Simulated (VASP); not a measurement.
# Cd (Fd-3m) in VASP: notebook

The runs below take Cd through single point, with PBE.

Everything below comes from runs of VASP 6.6.1. Logs are shortened: lines on timing, memory, paths and dates and some standing lists are left out, and cuts for length are marked.

## (1) The cell of the first run

It takes space group Fd-3m (No. 227, cubic). Conventional cell: a = 6.567 Å, b = 6.567 Å, c = 6.567 Å, α = 90.00°, β = 90.00°, γ = 90.00°. Within 3.7 Å of Cd (site symmetry -43m) lie 4 Cd at 2.84 Å.

## (2) Single point, PBE (volume scaled by 0.95)

The input, INCAR:

```
SYSTEM = Cd
PREC = Accurate
ENCUT = 520
EDIFF = 1E-7
ISMEAR = -1
SIGMA = 0.08
LREAL = .False.
LASPH = .True.
NELM = 100
ALGO = Normal
ISIF = 2
LWAVE = .False.
LCHARG = .False.
GGA = PE
NBANDS = 19
```

The input, KPOINTS:

```
Automatic mesh
0
Gamma
  9 9 9
  0 0 0
```

The input, POSCAR:

```
Cd
1.0
    0.0000000000      3.2833788727      3.2833788727
    3.2833788727      0.0000000000      3.2833788727
    3.2833788727      3.2833788727      0.0000000000
Cd
2
Direct
    0.0000000000      0.0000000000      0.0000000000
    0.2500000000      0.2500000000      0.2500000000
```

Potentials or basis: VASP PAW PBE potentials, release 64 (Cd).

On the command line:

```sh
cat potpaw_PBE.64/Cd/POTCAR > POTCAR
mpirun -np 1 vasp_std > vasp.out
```

OUTCAR:

```text
SYSTEM = Cd
   PREC = Accurate
   ENCUT = 520
   EDIFF = 1E-7
   ISMEAR = -1
   LREAL = .False.
   LASPH = .True.
   NELM = 100
   ISIF = 2
   GGA = PE

 ion  position               nearest neighbor table
   1  0.000  0.000  0.000-   2 2.84   2 2.84   2 2.84   2 2.84
   2  0.250  0.250  0.250-   1 2.84   1 2.84   1 2.84   1 2.84

  LATTYP: Found a face centered cubic cell.
 ALAT       =     6.5667577454

  Lattice vectors:

 A1 = (   0.0000000000,   3.2833788727,   3.2833788727)
 A2 = (   3.2833788727,   0.0000000000,   3.2833788727)
 A3 = (   3.2833788727,   3.2833788727,   0.0000000000)

Analysis of symmetry for initial positions (statically):
=====================================================================
 Subroutine PRICEL returns:
 Original cell was already a primitive cell.

 Routine SETGRP: Setting up the symmetry group for a
 face centered cubic supercell.

 Subroutine GETGRP returns: Found 48 space group operations
 (whereof 24 operations were pure point group operations)
 out of a pool of 48 trial point group operations.

The static configuration has the point symmetry T_d .
 The point group associated with its full space group is O_h .

Analysis of symmetry for dynamics (positions and initial velocities):
=====================================================================
 Subroutine PRICEL returns:
 Original cell was already a primitive cell.

 Routine SETGRP: Setting up the symmetry group for a
 face centered cubic supercell.

 Subroutine GETGRP returns: Found 48 space group operations
 (whereof 24 operations were pure point group operations)
 out of a pool of 48 trial point group operations.

The dynamic configuration has the point symmetry T_d .
 The point group associated with its full space group is O_h .

 Subroutine INISYM returns: Found 48 space group operations
 (whereof 24 operations are pure point group operations),
 and found     1 'primitive' translations

----------------------------------------------------------------------------------------

                                     Primitive cell

  volume of cell :      70.7934

  direct lattice vectors                    reciprocal lattice vectors
     0.000000000  3.283378873  3.283378873    -0.152282152  0.152282152  0.152282152
     3.283378873  0.000000000  3.283378873     0.152282152 -0.152282152  0.152282152
     3.283378873  3.283378873  0.000000000     0.152282152  0.152282152 -0.152282152
[... 80 lines left out ...]
   LSORBIT =      F    spin-orbit coupling
   LASPH  =      T    aspherical Exc in radial PAW
   ENCUT  =  520.0 eV  38.22 Ry    6.18 a.u.   8.63  8.63  8.63*2*pi/ulx,y,z
   NELM   =    100;   NELMIN=  2; NELMDL= -5     # of ELM steps
   EDIFF  = 0.1E-06   stopping-criterion for ELM
   LREAL  =      F    real-space projection
   EDIFFG = 0.1E-05   stopping-criterion for IOM
   NSW    =      0    number of steps for IOM
   IBRION =     -1    ionic relax: 0-MD 1-quasi-New 2-CG
   NFREE  =      0    steps in history (QN), initial steepest desc. (CG)
   ISIF   =      2    stress and relaxation
   ISYM   =      2    0-nonsym 1-usesym 2-fastsym
   POTIM  = 0.5000    time-step for ionic-motion
   TEBEG  =    0.0;   TEEND  =   0.0 temperature during run
   PSTRESS=    0.0 pullay stress
   NELECT =      24.0000    total number of electrons
   NUPDOWN=      -1.0000    fix difference up-down
   EMIN   =  10.00;   EMAX   =-10.00  energy-range for DOS
   EFERMI =   0.00;   METHOD = LEGACY
   ISMEAR =    -1;   SIGMA  =   0.08  broadening in eV -4-tet -1-fermi 0-gaus
   EFERMI_NEDOS =   21; number of points for ismear=-14 and -15
   IALGO  =     38    algorithm
   IMIX   =      4    mixing-type and parameters
     AMIX     =   0.40;   BMIX     =  1.00
     AMIX_MAG =   1.60;   BMIX_MAG =  1.00
  volume/ion in A,a.u.               =      35.40       238.87
  Fermi-wavevector in a.u.,A,eV,Ry     =   1.141513  2.157147 17.729102  1.303052
  Thomas-Fermi vector in A             =   2.278213
   LORBIT       =      0    0 simple, 1 ext, 2 COOP (PROOUT), +10 PAW based schemes
   GGA     = PE    functional components
   LHFCALC =     F    Hartree Fock is set to
   AEXX    =    0.0000 exact exchange contribution
   IVDW    =     0    specifies the selected vdW correction
   LEPSILON=     F    determine dielectric tensor
   LRPA    =     F    only Hartree local field effects (RPA)
 non-spin polarized calculation
  energy-cutoff  :      520.00
  volume of cell :       70.79
 maximum number of plane-waves:      1932
   NGX = 17   NGY = 17   NGZ = 17

 number of electron      24.0000012 magnetization

 Free energy of the ion-electron system (eV)
  ---------------------------------------------------
  ext. energy  EPLUGINS =         0.00000000
  ---------------------------------------------------
  free energy    TOTEN  =        -0.83886502 eV

  energy without entropy =       -0.81567299  energy(sigma->0) =       -0.82726901

 E-fermi :   0.2684     XC(G=0):  -8.3559

 val. band max:        0.2475239462   @ k =  -0.2222   0.3333   0.1111
 cond. band min:       0.3605173422   @ k =   0.3333   0.2222   0.0000
 fundamental gap:      0.1129933959
 Fermi energy:         0.2684379556

 k-point     1 :       0.0000    0.0000    0.0000
  band No.  band energies     occupation
      1      -8.9329      2.00000
      2      -8.9329      2.00000
      3      -8.9329      2.00000
      4      -8.8773      2.00000
      5      -8.8773      2.00000
      6      -8.1758      2.00000
[... 505 lines left out ...]
      6      -8.3584      2.00000
[... 11 lines left out ...]
     18      11.8691      0.00000
     19      12.8623      0.00000

 [... further k-points ...]

------------------------ aborting loop because EDIFF is reached ----------------------------------------

  FORCE on cell =-STRESS in cart. coord.  units (eV):
  Direction    XX          YY          ZZ          XY          YZ          ZX
  --------------------------------------------------------------------------------------
  -------------------------------------------------------------------------------------
  Total        0.4419767      0.4419767      0.4419767     -0.0000000     -0.0000000     -0.0000000
  in kB       10.0026933     10.0026933     10.0026933     -0.0000000     -0.0000000     -0.0000000
  external PRESSURE =      10.0026933 kB  Pullay stress =       0.0000000 kB

 VOLUME and BASIS-vectors are now :
 -----------------------------------------------------------------------------
  energy-cutoff  :      520.00
  volume of cell :       70.79
      direct lattice vectors                 reciprocal lattice vectors
     0.000000000  3.283378873  3.283378873    -0.152282152  0.152282152  0.152282152
     3.283378873  0.000000000  3.283378873     0.152282152 -0.152282152  0.152282152
     3.283378873  3.283378873  0.000000000     0.152282152  0.152282152 -0.152282152

 POSITION                                       TOTAL-FORCE (eV/Angst)
 -----------------------------------------------------------------------------------
      0.00000      0.00000      0.00000         0.000000      0.000000      0.000000
      1.64169      1.64169      1.64169        -0.000000     -0.000000     -0.000000
 -----------------------------------------------------------------------------------
    total drift:                                0.000000      0.000000      0.000000

  FREE ENERGIE OF THE ION-ELECTRON SYSTEM (eV)
  ---------------------------------------------------
  free  energy   TOTEN  =        -0.8388650222 eV

  energy  without entropy=       -0.8156729906  energy(sigma->0) =       -0.82726901
```

OSZICAR:

```text
N       E                     dE             d eps       ncg     rms          rms(c)
DAV:   1     0.166919617625E+03    0.16692E+03   -0.12378E+04  1330   0.116E+03
DAV:   2     0.346596908343E+01   -0.16345E+03   -0.15794E+03  1369   0.311E+02
DAV:   3    -0.887080699128E+00   -0.43530E+01   -0.43457E+01  1535   0.575E+01
DAV:   4    -0.897698270841E+00   -0.10618E-01   -0.10617E-01  1455   0.288E+00
DAV:   5    -0.897763014455E+00   -0.64744E-04   -0.64743E-04  1495   0.191E-01    0.237E+00
DAV:   6    -0.842202089951E+00    0.55561E-01   -0.15004E-01  1489   0.392E+00    0.206E+00
DAV:   7    -0.838680449806E+00    0.35216E-02   -0.14091E-02  1407   0.884E-01    0.111E+00
DAV:   8    -0.838733398769E+00   -0.52949E-04   -0.22225E-03  1423   0.472E-01    0.434E-02
DAV:   9    -0.838836208417E+00   -0.10281E-03   -0.82825E-05  1456   0.574E-02    0.253E-02
DAV:  10    -0.838864491605E+00   -0.28283E-04   -0.36123E-05  1445   0.450E-02    0.318E-03
DAV:  11    -0.838864831127E+00   -0.33952E-06   -0.17012E-06  1452   0.852E-03    0.398E-03
DAV:  12    -0.838864970271E+00   -0.13914E-06   -0.12836E-07  1177   0.332E-03    0.158E-04
DAV:  13    -0.838865022225E+00   -0.51954E-07   -0.38487E-09   764   0.472E-04
   1 F= -.83886502E+00 E0= -.82726901E+00  d E =-.231920E-01
```

stdout:

```text
POSCAR found type information on POSCAR Cd
 POSCAR found :  1 types and       2 ions
 scaLAPACK will be used
 LDA part: xc-table for (Slater+PW92), standard interpolation
 POSCAR, INCAR and KPOINTS ok, starting setup
 FFT: planning ... GRIDC
 FFT: planning ... GRID_SOFT
 FFT: planning ... GRID
 WAVECAR not read
 entering main loop
```

Wall time 32 s (1 thread of Intel Xeon Platinum 8488C (Sapphire Rapids), shared host); peak memory 0.21 GiB.

Results:

* Free energy: -0.8389 eV
* Pressure: 1.0 GPa
* Band gap on the k mesh: zero (band 12 reaches 4.75 eV, above the bottom of band 13 at -0.18 eV)

Levels at points of the mesh, in eV from the Fermi level:
| k point | band 8 | band 9 | band 10 | band 11 | band 12 | band 13 | band 14 | band 15 | band 16 | band 17 |
| --- | --- | --- | --- | --- | --- | --- | --- | --- | --- | --- |
| (0.00, 0.00, 0.00) | -8.44 | -8.27 | -8.27 | -6.49 | 4.48 | 4.48 | 4.48 | 5.26 | 5.68 | 5.68 |

## (3) Single point, PBE

The input, INCAR:

```
SYSTEM = Cd
ALGO = Normal
EDIFF = 1E-7
ENCUT = 520
GGA = PE
ISIF = 2
ISMEAR = 1
LASPH = .TRUE.
LCHARG = .FALSE.
LREAL = .FALSE.
LWAVE = .FALSE.
NBANDS = 19
NELM = 100
PREC = Accurate
SIGMA = 0.1
```

The input, KPOINTS:

```
k-points
0
G
  9 9 9
  0 0 0
```

POSCAR is that of step 2.

Potentials or basis: VASP PAW PBE potentials, release 64 (Cd).

On the command line:

```sh
cat potpaw_PBE.64/Cd/POTCAR > POTCAR
mpirun -np 1 vasp_std > vasp.out
```

Run time: 32 s. Hardware: 1 thread of Intel Xeon Platinum 8488C (Sapphire Rapids), shared host; peak memory 0.21 GiB.

The run converged. Its results:

* Free energy: -0.8271 eV
* Pressure: 0.8 GPa
* Band gap on the k mesh: zero (band 12 reaches 4.75 eV, above the bottom of band 13 at -0.18 eV)

Levels at points of the mesh, in eV from the Fermi level:
| k point | band 10 | band 11 | band 12 | band 13 | band 14 | band 15 |
| --- | --- | --- | --- | --- | --- | --- |
| (0.00, 0.00, 0.00) | -8.23 | -6.45 | 4.53 | 4.53 | 4.53 | 5.30 |

## (4) Single point, PBE (volume scaled by 0.975)

The input, INCAR:

```
SYSTEM = Cd
ALGO = Normal
EDIFF = 1E-6
ENCUT = 520
GGA = PE
ISIF = 2
ISMEAR = -1
LASPH = .True.
LCHARG = .False.
LREAL = .False.
LWAVE = .False.
NBANDS = 19
NELM = 60
PREC = Accurate
SIGMA = 0.08
```

The input, KPOINTS:

```
k-points
0
Gamma
  9 9 9
  0 0 0
```

The input, POSCAR:

```
Cd
1.0
    0.0000000000      3.3119314265      3.3119314265
    3.3119314265      0.0000000000      3.3119314265
    3.3119314265      3.3119314265      0.0000000000
Cd
2
Direct
    0.0000000000      0.0000000000      0.0000000000
    0.2500000000      0.2500000000      0.2500000000
```

On the command line:

```sh
cat potpaw_PBE.64/Cd/POTCAR > POTCAR
mpirun -np 1 vasp_std > vasp.out
```

Run time: 28 s. Hardware: 1 thread of Intel Xeon Platinum 8488C (Sapphire Rapids), shared host; peak memory 0.21 GiB.

Results (log left out):

```yaml
Free_energy: -0.8476 eV
Pressure: 0.5 GPa
Band_gap_on_the_k_mesh: zero (band 12 reaches 4.55 eV, above the bottom of band 13 at -0.23 eV)
```

Levels at points of the mesh, in eV from the Fermi level:
```tsv
k point	band 8	band 9	band 10	band 11	band 12	band 13	band 14	band 15	band 16	band 17
(0.00, 0.00, 0.00)	-8.44	-8.28	-8.28	-6.40	4.37	4.37	4.37	5.02	5.57	5.57
```

## (5) Overview

| cell | smearing | gap on the mesh (eV) | pressure (GPa) |
| --- | --- | --- | --- |
| a = 4.643 Å, angles 60.0°, 2 atoms | fermi-dirac 0.08 eV | none | 1.0 |
| a = 4.643 Å, angles 60.0°, 2 atoms | methfessel-paxton 0.1 eV | none | 0.8 |
| a = 4.684 Å, angles 60.0°, 2 atoms | fermi-dirac 0.08 eV | none | 0.5 |

Alike in all rows: task single point; level PBE; potentials or basis VASP PAW PBE potentials, release 64 (Cd); no spin polarisation; k mesh 9 × 9 × 9; cutoff (eV) 520.

Absolute energies hang on the potentials; compare differences alone.
